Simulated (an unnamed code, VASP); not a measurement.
# Two plane-wave programs on ZnSe

```
CELL_PARAMETERS angstrom
4.03807 0.00000 0.00000
-2.01904 3.49707 0.00000
0.00000 0.00000 32.10174
ATOMIC_POSITIONS crystal
Zn 0.33333 0.66667 0.24240
Zn 0.66667 0.33333 0.34946
Se 0.00000 0.00000 0.22994
Se 0.00000 0.00000 0.36192
```

Alike in both runs: functional PBE; dispersion D3(BJ); k mesh 6 × 6 × 1; occupations gaussian, width 0.1 eV; no spin polarisation.

The unnamed code relaxed the structure, and its values are those at the end. VASP's run is a single point on that final structure, the one shown.

|  | VASP | unnamed code |
| --- | --- | --- |
| version | VASP 6.6.1 | unnamed code |
| potentials or method | VASP PAW PBE potentials, release 64 (Zn, Se) | scalar-relativistic, plane waves, PAW |
| plane-wave cutoff (eV) | 520 | 420 |
| valence electrons in the cell | 36 | 56 |

The unnamed code gave:

```
gap on the k mesh at the Fermi level (eV) : 1.63
least direct gap on the mesh (eV)         : 1.70
rms of the force components (eV/Å)        : 0.002
```

Estimate VASP's values.

gap on the k mesh at the Fermi level (eV): 1.63; least direct gap on the mesh (eV): 1.70; rms of the force components (eV/Å): 0.008.

VASP's potentials hold 36 valence electrons a cell and the unnamed code's 56, so a difference there can come from the potentials and not from the codes. The unnamed code's warnings: slab cell height set, structure snapped to symmetry.

Time and hardware:

- unnamed code: 153 s of wall time on 1 thread of an Intel Xeon at 2.5 GHz (Skylake/Cascade Lake), started by `dft run input.yaml --threads 1 --pin off --max-ram 2560MiB --backend cpu --events-out ev --progress --plain --runs-dir out`.

Each run was timed once on a host shared with other jobs, which can slow it. The unnamed code's time covers its whole relaxation, of 7 steps. The unnamed code was a development build.
